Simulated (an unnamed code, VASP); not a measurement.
One calculation of SnTe2, two programs

The input INCAR:

```
ALGO = Normal
EDIFF = 1E-6
EDIFFG = -0.005
ENCUT = 600
GGA = PE
IBRION = 2
ISIF = 3
ISMEAR = -1
LASPH = T
LCHARG = F
LREAL = F
LWAVE = F
NELM = 100
NSW = 100
PREC = Accurate
SIGMA = 0.05
```

KPOINTS

```
k-points
0
Gamma
  10 10 10
```

POSCAR

```
SnTe2
1.0
    0.0000000000      3.3393647261      3.3393647261
    3.3393647261      0.0000000000      3.3393647261
    3.3393647261      3.3393647261      0.0000000000
Sn Te
1 2
Direct
    0.0000000000      0.0000000000      0.0000000000
    0.2500000000      0.2500000000      0.2500000000
    0.7500000000      0.7500000000      0.7500000000
```

Input for the unnamed code:

```yaml
crystal:
  lattice:
    - [0.0, 3.3393647261, 3.3393647261]
    - [3.3393647261, 0.0, 3.3393647261]
    - [3.3393647261, 3.3393647261, 0.0]
  atoms:
    - { symbol: Sn, position: [0.0, 0.0, 0.0] }
    - { symbol: Te, position: [0.25, 0.25, 0.25] }
    - { symbol: Te, position: [0.75, 0.75, 0.75] }
kpoints:
  mp_grid: { grid: [10, 10, 10] }
scf:
  occupations: { method: fermi_dirac, width: 0.05 }
hamiltonian:
  xc: pbe
  pseudopotentials: { kind: paw }
output:
  forces: true
  stress: true
relax:
  f_tol: 0.005
  max_steps: 80
  cell: {}
```

Alike in both runs: task relaxation of cell and atoms; functional PBE; k mesh 10 × 10 × 10; occupations fermi-dirac, width 0.05 eV; no spin polarisation.

|  | VASP | unnamed code |
| --- | --- | --- |
| version | VASP 6.6.1 | unnamed code |
| potentials or method | VASP PAW PBE potentials, release 64 (Sn_d, Te) | PAW with the unnamed code's default frozen-core files, scalar-relativistic |
| plane-wave cutoff (eV) | 600 | 420 |
| valence electrons in the cell | 26 | 46 |

```tsv
	VASP	unnamed code	unnamed code less VASP
relaxed volume (Å³/atom)	34.39	34.38	-0.009
relaxed cell length with the largest relative difference (Å)	5.265	5.264	-0.0005
```

VASP's potentials hold 26 valence electrons a cell and the unnamed code's 46, so a difference there can come from the potentials and not from the codes.

Neither program's run includes spin-orbit coupling. Noted on VASP's run: the volume moved by over 15 %.

Run times:

- unnamed code: 30 s of wall time on 1 thread of an AMD EPYC 7B13 (Zen 3), started by `dft run input.yaml --threads 1 --pin off --max-ram 4096MiB --backend cpu --events-out ev --progress --plain --runs-dir out`.

Each run was timed once on a host shared with other jobs, which can slow it. The unnamed code's time covers its whole relaxation, of 9 steps. The unnamed code was a development build.
